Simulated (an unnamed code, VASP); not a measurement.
**Two plane-wave programs on Zn2SnO**

```
Zn Sn O
1.0
     4.23271    0.00000    0.00000
    -2.11635    3.66563    0.00000
     0.00000    0.00000    5.47838
Zn Sn O
2 1 1
Direct
  0.00000 0.00000 0.00000
  0.33333 0.66667 0.50000
  0.33333 0.66667 0.00000
  0.66667 0.33333 0.50000
```

Alike in both runs: functional PBE; k mesh 6 × 6 × 4; occupations gaussian, width 0.1 eV; no spin polarisation.

The unnamed code relaxed the structure, and its values are those at the end. VASP's run is a single point on that final structure, the one shown.

```csv
,VASP,unnamed code
version,VASP 6.6.1,unnamed code
potentials or method,"VASP PAW PBE potentials, release 64 (Zn, Sn_d, O)","scalar-relativistic, plane waves, PAW"
plane-wave cutoff (eV),600,420
valence electrons in the cell,44,44
```

The unnamed code gave:

- gap on the k mesh at the Fermi level (eV): none
- pressure (GPa): 0.1

**Question.** Estimate VASP's values.

**Answer.** gap on the k mesh at the Fermi level (eV): none; pressure (GPa): 0.2.

A gap of «none» marks a metal or a gap that the smearing closes. The functional is the same, so the differences come from potentials, cutoffs and numerics.

Cost of the runs:

- unnamed code: 109 s of wall time on 1 thread of an Intel Xeon at 2.5 GHz (Skylake/Cascade Lake), started by `dft run input.yaml --threads 1 --pin off --max-ram 2560MiB --backend cpu --events-out ev --progress --plain --runs-dir out`.

Each run was timed once on a shared host, so it is rough. The unnamed code's time covers its whole relaxation, of 8 steps. The unnamed code was a development build.
